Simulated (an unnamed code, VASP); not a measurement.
**MgO: VASP beside the unnamed code**

```xyz
2
Lattice="0.0000 2.0804 2.0804 2.0804 0.0000 2.0804 2.0804 2.0804 0.0000" Properties=species:S:1:pos:R:3 pbc="T T T"
Mg    0.0000    0.0000    0.0000
O     2.0804    2.0804    2.0804
```

Alike in both runs: functional LDA; k mesh 10 × 10 × 10; occupations gaussian, width 0.02 eV; no spin polarisation.

The unnamed code relaxed the structure, and its values are those at the end. VASP's run is a single point on that final structure, the one shown.

```csv
,VASP,unnamed code
version,VASP 6.6.1,unnamed code
potentials or method,"VASP PAW LDA potentials, release 64 (Mg_sv, O), cutoff 600 eV","scalar-relativistic, plane waves, PAW"
valence electrons in the cell,16,16
```

The unnamed code gave:

```
gap on the k mesh at the Fermi level (eV) : 5.03
least direct gap on the mesh (eV)         : 5.03
```

Question: Which values does VASP return?

Answer: gap on the k mesh at the Fermi level (eV): 5.04; least direct gap on the mesh (eV): 5.04.

LDA's correlation is that of Perdew and Zunger in VASP and of Perdew and Wang (1992) in the unnamed code.

Noted on VASP's run: the cutoff is short for stress, so the pressure is rough.

Cost of the runs:

|  | VASP | unnamed code |
| --- | --- | --- |
| wall time | not given | 1.4 s |
| run on | 1 core | 2 threads |
| processor | Intel Xeon 6975P-C (Granite Rapids) | Intel Xeon 6975P-C (Granite Rapids) |
| launch command | `mpirun -np 1 vasp_std > vasp.out` | `dft run input.yaml --threads 2 --pin off --max-ram 6144MiB --backend cpu --events-out ev --progress --plain --runs-dir out` |

Each run was timed once on a host shared with other jobs, which can slow it. The unnamed code's time covers its whole relaxation, of 4 steps. The unnamed code was a development build.
